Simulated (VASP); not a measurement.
Runs of VASP 6.6.1 on Ni. The structure is that of space group Fddd (No. 70), or close to it. The cells are those of the table. 

| cell | k mesh | gap on the mesh (eV) | pressure (GPa) |
| --- | --- | --- | --- |
| a = 4.370, b = 4.370, c = 2.505 Å, angles 97.9, 97.9, 147.4°, 2 atoms | 15 × 15 × 10 | none | 0.2 |
| a = 4.484, b = 4.484, c = 2.570 Å, angles 97.9, 97.9, 147.4°, 2 atoms | 17 × 17 × 16 | none | (a) |
| a = 4.188, b = 4.188, c = 2.401 Å, angles 97.9, 97.9, 147.4°, 2 atoms | 17 × 17 × 16 | none | 31.4 |
| a = 4.428, b = 4.428, c = 2.538 Å, angles 97.9, 97.9, 147.4°, 2 atoms | 17 × 17 × 16 | none | -6.1 |
| a = 4.370, b = 4.370, c = 2.505 Å, angles 97.9, 97.9, 147.4°, 2 atoms | 17 × 17 × 16 | none | 0.2 |

Alike in all rows: task single point; level revPBE; potentials or basis VASP PAW PBE potentials, release 64 (Ni); no spin polarisation; cutoff (eV) 520; smearing fermi-dirac 0.1 eV.

**Question.** Estimate the missing entries.

**Answer.** (a) -11.1.

Caveats: the PAW data sets were made with another functional, which shifts forces and pressure a little; the run has no spin polarisation.

A gap of «none» marks levels without a gap at the run's occupations.

Run times: 5 timed runs behind this (revPBE single point; inputs of 2 atoms) took 3.9 to 22 min of wall time each (median 8.5 min), on one MPI rank of various AMD EPYC and Intel Xeon processors. Launch command: `mpirun -np 1 vasp_std > vasp.out`. The hosts were shared, so the times are rough.
